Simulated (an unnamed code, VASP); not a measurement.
## FeSi in VASP and in the unnamed code

```xyz
8
Lattice="4.5452 0.0000 0.0000 0.0000 4.5452 0.0000 0.0000 0.0000 4.5452" Properties=species:S:1:pos:R:3 pbc="T T T"
Fe    0.5989    0.5989    0.5989
Fe    1.6737    3.9463    2.8716
Fe    2.8716    1.6737    3.9463
Fe    3.9463    2.8716    1.6737
Si    3.8126    3.8126    3.8126
Si    3.0052    0.7326    1.5400
Si    1.5400    3.0052    0.7326
Si    0.7326    1.5400    3.0052
```

Alike in both runs: functional r2SCAN; k mesh 8 × 8 × 8; occupations gaussian, width 0.02 eV; no spin polarisation.

The unnamed code relaxed the structure, and its values are those at the end. VASP's run is a single point on that final structure, the one shown.

```csv
,VASP,unnamed code
version,VASP 6.6.1,unnamed code
potentials or method,"VASP PAW PBE potentials, release 64 (Fe, Si)","scalar-relativistic, plane waves, PAW"
plane-wave cutoff (eV),520,500
valence electrons in the cell,48,80
```

VASP gave:

```
gap on the k mesh at the Fermi level (eV) : 0.34
least direct gap on the mesh (eV)         : 0.34
pressure (GPa)                            : -18.1
rms of the force components (eV/Å)        : 0.011
```

**Question.** Which values does the unnamed code return?

**Answer.** gap on the k mesh at the Fermi level (eV): 0.36; least direct gap on the mesh (eV): 0.36; pressure (GPa): -18.4; rms of the force components (eV/Å): 0.002.

VASP's potentials were made for PBE, not for r2SCAN. The functional is the same, so the differences come from potentials, cutoffs and numerics. VASP's potentials hold 48 valence electrons a cell and the unnamed code's 80, so a difference there can come from the potentials and not from the codes. The unnamed code's warnings: stress scf threshold loose.

Run times:

|  | VASP | unnamed code |
| --- | --- | --- |
| wall time | not given | 99 s |
| run on | 1 core | 4 threads |
| processor | Intel Xeon Platinum 8259CL (Skylake/Cascade Lake) | Intel Xeon at 2.5 GHz (Skylake/Cascade Lake) |
| launch command | `mpirun -np 1 vasp_std > vasp.out` | `dft run input.yaml --threads 4 --pin off --max-ram 10240MiB --backend cpu --events-out ev --progress --plain --runs-dir out` |

Each time is that of a single run on a host shared with other jobs, which can slow it. The unnamed code's time covers its whole relaxation, of 4 steps. The unnamed code was a development build.
